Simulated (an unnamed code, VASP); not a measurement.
**One calculation of LiBiSe2, two programs**

POSCAR

```
LiBiSe2
1.0
    2.0599089268      1.1892889734      6.6134011414
   -2.0599089268      1.1892889734      6.6134011414
    0.0000000000     -2.3785779468      6.6134011414
Li Bi Se
1 1 2
Direct
    1.0000000000      0.0000000000      0.0000000000
    0.5000000000      0.5000000000      0.5000000000
    0.2543314314      0.2543314314      0.2543314314
    0.7456685686      0.7456685686      0.7456685686
```

File INCAR.step1:

```
ALGO = Normal
EDIFF = 1E-4
ENCUT = 520
GGA = PE
ISMEAR = 0
LASPH = T
LCHARG = F
LREAL = F
LWAVE = T
NBANDS = 23
NELM = 60
PREC = Accurate
SIGMA = 0.01
```

INCAR.step2

```
ALGO = Normal
EDIFF = 1E-6
ENCUT = 520
ISIF = 2
ISMEAR = 0
ISTART = 1
LASPH = T
LCHARG = T
LELF = T
LMIXTAU = T
LREAL = F
LVHAR = T
LWAVE = F
METAGGA = R2SCAN
NBANDS = 23
NELM = 60
PREC = Accurate
SIGMA = 0.01
```

KPOINTS

```
k-points
0
Gamma
  8 8 8
```

Input for the unnamed code:

```yaml
crystal:
  lattice:
    - [2.0599089268, 1.1892889734, 6.6134011414]
    - [-2.0599089268, 1.1892889734, 6.6134011414]
    - [0.0, -2.3785779468, 6.6134011414]
  atoms:
    - { symbol: Li, position: [1.0, 0.0, 0.0] }
    - { symbol: Bi, position: [0.5, 0.5, 0.5] }
    - { symbol: Se, position: [0.2543314314, 0.2543314314, 0.2543314314] }
    - { symbol: Se, position: [0.7456685686, 0.7456685686, 0.7456685686] }
kpoints:
  mp_grid: { grid: [8, 8, 8] }
  band_path:
    path:
      - [0.0, 0.0, 0.0]
      - [0.5, 0.5, 0.5]
      - [0.8117740761, 0.1882259239, 0.5]
      - [0.5, -0.1882259239, 0.1882259239]
      - [0.5, 0.0, 0.0]
      - [0.3441129619, -0.3441129619, 0.0]
      - [0.6558870381, 0.0, 0.3441129619]
      - [0.5, 0.0, 0.5]
      - [0.473958, -0.489583, -0.473958]
    npoints: 1
hamiltonian:
  xc: r2scan
scf:
  occupations: { method: fixed }
  n_extra_bands: 5
output:
  forces: true
  stress: true
  eigenvalues: true
  write_density: true
  write_potential: true
  elf: true
  volumetric_format: npy
```

Alike in both runs: task single point; functional r2SCAN; k mesh 8 × 8 × 8; no spin polarisation.

|  | VASP | unnamed code |
| --- | --- | --- |
| version | VASP 6.6.1 | unnamed code |
| potentials or method | VASP PAW PBE potentials, release 64 (Li_sv, Bi_d, Se) | plane waves, PAW |
| plane-wave cutoff (eV) | 520 | 500 |
| occupations | gaussian, width 0.01 eV | fixed |
| valence electrons in the cell | 30 | 50 |

The unnamed code gave:

| Property | Result |
| --- | --- |
| gap on the k mesh at the Fermi level (eV) | 1.39 |
| rms of the force components (eV/Å) | 0.002 |

What did VASP give for the same quantities?

gap on the k mesh at the Fermi level (eV): 1.39; rms of the force components (eV/Å): 0.008.

VASP's potentials were made for PBE, not for r2SCAN. Atom by atom the forces differ by 0.011 eV/Å (rms over components). VASP's potentials hold 30 valence electrons a cell and the unnamed code's 50, so a difference there can come from the potentials and not from the codes.

Neither program's run includes spin-orbit coupling. Noted on VASP's run: the cutoff is under 1.25 times that of the potentials, so the pressure is a little rough.

Cost of the runs:

|  | unnamed code | VASP |
| --- | --- | --- |
| wall time | 22 s | not given |
| run on | 2 threads | 1 core |
| processor | Arm Neoverse V1 | Intel Xeon Platinum 8488C (Sapphire Rapids) |
| launch command | `dft run input.yaml --threads 2 --pin off --max-ram 2211MiB --backend cpu --events-out ev --progress --plain --runs-dir out` | `mpirun -np 1 vasp_std > vasp.out` |

Each run was timed once on a host shared with other jobs, which can slow it. A run may also have computed things that aren't shown. The unnamed code was a development build. These times show the scale of the cost.
